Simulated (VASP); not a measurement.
Input of a VASP 6.6.1 run:

POSCAR

```
AlP
1.0
    0.0000000000      2.7392572093      2.7392572093
    2.7392572093      0.0000000000      2.7392572093
    2.7392572093      2.7392572093      0.0000000000
Al P
1 1
Direct
    0.0000000000      0.0000000000      0.0000000000
    0.2500000000      0.2500000000      0.2500000000
```

File INCAR.step1:

```
ALGO     = Normal         # electronic algorithm
EDIFF    = 1E-5           # SCF threshold, eV
ENCUT    = 550            # plane-wave cutoff, eV
GGA      = PE             # functional
GGA_COMPAT= False        
ISMEAR   = 0              # smearing method
LASPH    = True           # aspherical terms in the spheres
LCHARG   = False          # write CHGCAR
LREAL    = False          # projectors in reciprocal space
LWAVE    = True           # write WAVECAR
NBANDS   = 11             # bands
NELM     = 120            # most SCF steps
PREC     = Accurate       # precision mode
SIGMA    = 0.01           # smearing width, eV
```

The input INCAR.step2:

```
ALGO     = Normal         # electronic algorithm
BPARAM   = 11.95        
CPARAM   = 0.0093       
EDIFF    = 1E-6           # SCF threshold, eV
ENCUT    = 550            # plane-wave cutoff, eV
GGA_COMPAT= False        
ISIF     = 2              # what is computed and relaxed
ISMEAR   = 0              # smearing method
ISTART   = 1            
IVDW_NL  = 2            
LASPH    = True           # aspherical terms in the spheres
LCHARG   = False          # write CHGCAR
LMIXTAU  = True         
LREAL    = False          # projectors in reciprocal space
LUSE_VDW = True         
LWAVE    = False          # write WAVECAR
METAGGA  = R2SCAN         # meta-GGA
NBANDS   = 11             # bands
NELM     = 120            # most SCF steps
PREC     = Accurate       # precision mode
SIGMA    = 0.01           # smearing width, eV
```

File KPOINTS:

```
k-points
0
Gamma
  6 6 6
```

Potentials or basis: VASP PAW PBE potentials, release 64 (Al, P).

Run with:

```bash
$ cat potpaw_PBE.64/Al/POTCAR potpaw_PBE.64/P/POTCAR > POTCAR
$ cp INCAR.step1 INCAR
$ mpirun -np 1 vasp_std > vasp.out
$ cp INCAR.step2 INCAR
$ mpirun -np 1 vasp_std > vasp.out
```

(1) What does it give for the band gap on the k mesh?

(2) Predict the pressure.

Results:

(1) 1.88 eV (least direct gap 3.87 eV).

(2) -0.7 GPa.

Caveat: the PAW data sets were made with another functional, which shifts forces and pressure a little.

Timing: the VASP run behind this (2 atoms in its input) needed 79 s on one MPI rank of Intel Xeon Platinum 8259CL (Skylake/Cascade Lake). The host was shared with other jobs, which can slow a run.
